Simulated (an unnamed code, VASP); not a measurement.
# One calculation of TlS2, two programs

```xyz
3
Lattice="3.6213 0.0000 0.0000 0.0000 3.6213 0.0000 0.0000 0.0000 5.5108" Properties=species:S:1:pos:R:3 pbc="T T T"
Tl    1.8106    1.8106    2.7554
S     0.0000    1.8106    0.0000
S     1.8106    0.0000    0.0000
```

Alike in both runs: functional PBE; k mesh 12 × 12 × 8; occupations gaussian, width 0.1 eV; no spin polarisation.

The unnamed code relaxed the structure, and its values are those at the end. VASP's run is a single point on that final structure, the one shown.

|  | VASP | unnamed code |
| --- | --- | --- |
| version | VASP 6.6.1 | unnamed code |
| potentials or method | VASP PAW PBE potentials, release 64 (Tl_d, S) | scalar-relativistic, plane waves, PAW |
| plane-wave cutoff (eV) | 520 | 420 |
| valence electrons in the cell | 25 | 25 |

|  | VASP | unnamed code | unnamed code less VASP |
| --- | --- | --- | --- |
| gap on the k mesh at the Fermi level (eV) | none | none | - |
| pressure (GPa) | -0.1 | 0.0 | +0.09 |

A gap of «none» marks a metal or a gap that the smearing closes.

Neither program's run includes spin-orbit coupling.

How long it took:

- unnamed code: 82 s of wall time on 1 thread of an Arm Neoverse N1, started by `dft run input.yaml --threads 1 --pin off --max-ram 2560MiB --backend cpu --events-out ev --progress --plain --runs-dir out`.

Each time is that of a single run on a shared host, so it is rough. The unnamed code's time covers its whole relaxation, of 4 steps. The unnamed code was a development build. These times show the scale of the cost.
